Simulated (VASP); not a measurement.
In32P31Br (a cell with a defect): single point with PBEsol

The system is In32P31Br (a cell with a defect).

```
CELL_PARAMETERS angstrom
11.75602 0.00000 0.00000
0.00000 11.75602 0.00000
0.00000 0.00000 11.75602
ATOMIC_POSITIONS crystal
In 0.00046 0.00074 0.00068
In 0.00112 0.00131 0.49919
In 0.00126 0.49921 0.00135
In 0.00218 0.50013 0.50014
In 0.49892 0.00148 0.00122
In 0.49980 0.00236 0.50017
In 0.49990 0.50018 0.00238
In 0.48199 0.48221 0.48213
In 0.24951 0.24970 0.00047
In 0.24807 0.24826 0.49913
In 0.24858 0.75056 0.00186
In 0.24728 0.74953 0.50041
In 0.75030 0.24885 0.00185
In 0.74944 0.24749 0.50044
In 0.75005 0.75027 0.00350
In 0.76754 0.76781 0.48331
In 0.24973 0.00025 0.24982
In 0.24880 0.00151 0.75091
In 0.24837 0.49874 0.24850
In 0.24771 0.50015 0.74993
In 0.75071 0.00139 0.24909
In 0.75045 0.00318 0.75072
In 0.74976 0.50008 0.24781
In 0.76813 0.48279 0.76839
In 0.00009 0.24981 0.24985
In 0.00138 0.24908 0.75081
In 0.00132 0.75083 0.24915
In 0.00298 0.75058 0.75059
In 0.49881 0.24844 0.24852
In 0.50006 0.24780 0.74974
In 0.49994 0.74990 0.24779
In 0.48272 0.76824 0.76816
P 0.12489 0.12501 0.12534
P 0.12453 0.12470 0.62519
P 0.12457 0.62480 0.12510
P 0.12444 0.62481 0.62522
P 0.62469 0.12463 0.12502
P 0.62471 0.12452 0.62515
P 0.62467 0.62481 0.12506
P 0.37446 0.37450 0.12477
P 0.37228 0.37245 0.62728
P 0.37459 0.87511 0.12493
P 0.37251 0.87674 0.62229
P 0.87496 0.37475 0.12497
P 0.87657 0.37277 0.62229
P 0.87551 0.87561 0.12552
P 0.87709 0.87728 0.62848
P 0.37436 0.12485 0.37472
P 0.37455 0.12513 0.87516
P 0.37219 0.62739 0.37252
P 0.37265 0.62239 0.87690
P 0.87493 0.12503 0.37485
P 0.87545 0.12569 0.87584
P 0.87650 0.62238 0.37302
P 0.87714 0.62859 0.87752
P 0.12460 0.37453 0.37475
P 0.12490 0.37476 0.87524
P 0.12489 0.87513 0.37488
P 0.12536 0.87562 0.87587
P 0.62723 0.37240 0.37260
P 0.62207 0.37283 0.87689
P 0.62212 0.87673 0.37300
P 0.62836 0.87731 0.87750
Br 0.62330 0.62357 0.62371
```

- Program: VASP 6.6.1
- Task: single point
- Functional: PBEsol
- Potentials or basis: VASP PAW PBE potentials, release 64 (In_d, P, Br)
- Cutoff: 400 eV
- k mesh: 1 × 1 × 1
- Occupations: fermi-dirac, width 0.05 eV
- Spin: no spin polarisation
- Dipole correction: no
- Charge: 2
- Further INCAR settings: LREAL = Auto; ALGO = Normal; EDIFF = 1e-06; NBANDS = 327; NELECT = 576.0

```json
{"Largest force": "0.100 eV/Å"}
```

Forces in eV/Å, atoms in the order of the input:
```
In  -0.011 -0.012 -0.007
In   0.006  0.005 -0.013
In  -0.001 -0.016  0.007
In  -0.012 -0.020 -0.018
In  -0.013 -0.005  0.011
In  -0.015 -0.011 -0.021
In  -0.017 -0.020 -0.004
In  -0.057 -0.058 -0.058
In  -0.022 -0.023 -0.014
In  -0.025 -0.023 -0.010
In  -0.025  0.004 -0.004
In  -0.025 -0.004 -0.029
In   0.006 -0.028 -0.003
In  -0.007 -0.028 -0.031
In  -0.005 -0.005  0.001
In   0.028  0.026 -0.064
In  -0.022 -0.017 -0.016
In  -0.034  0.001 -0.002
In  -0.032 -0.006 -0.024
In  -0.035 -0.026 -0.015
In  -0.006  0.007 -0.033
In  -0.015  0.001 -0.017
In  -0.015 -0.024 -0.026
In   0.020 -0.060  0.016
In  -0.017 -0.020 -0.018
In   0.002 -0.036  0.003
In   0.006 -0.004 -0.035
In   0.003 -0.014 -0.012
In  -0.013 -0.029 -0.024
In  -0.029 -0.034 -0.010
In  -0.024 -0.014 -0.027
In  -0.062  0.021  0.023
P    0.016  0.018  0.010
P    0.011  0.010  0.002
P    0.009  0.005  0.019
P    0.015  0.013  0.018
P    0.004  0.009  0.018
P    0.014  0.015  0.019
P    0.011  0.011  0.014
P    0.021  0.021  0.021
P    0.031  0.032  0.006
P    0.018  0.014  0.006
P    0.048  0.005  0.039
P    0.013  0.017  0.006
P    0.006  0.052  0.040
P    0.001  0.001  0.014
P   -0.011 -0.009 -0.031
P    0.020  0.020  0.014
P    0.017  0.010  0.006
P    0.033  0.001  0.031
P    0.047  0.039  0.008
P    0.008  0.008  0.020
P    0.004  0.017  0.002
P    0.011  0.031  0.046
P   -0.012 -0.040 -0.013
P    0.020  0.020  0.015
P    0.008  0.019  0.008
P    0.008  0.010  0.019
P    0.015  0.005  0.001
P    0.004  0.033  0.031
P    0.041  0.048  0.009
P    0.030  0.012  0.046
P   -0.039 -0.011 -0.013
Br   0.044  0.037  0.044
```

Levels at points of the mesh, in eV from the Fermi level:
```
           k point  band 284  band 285  band 286  band 287  band 288  band 289  band 290  band 291  band 292  band 293
(0.00, 0.00, 0.00)     -1.18     -1.18     -0.31     -0.31     -0.31      0.25      0.74      1.11      1.11      1.12
```

It took 7.1 min on 1 thread of AMD EPYC 7R43 64-Core Processor (Zen 3) (shared host), peak memory 0.97 GiB.

Caveat: the k points lie up to 0.53 Å⁻¹ apart; the cell carries a net charge on a neutralising background, which shifts energy and pressure; the cell is charged against a uniform background, so pressure and absolute levels hang on convention; the PAW data sets were made with another functional, which shifts forces and pressure a little; spin-orbit coupling is left out, which moves the levels of the heavy elements.
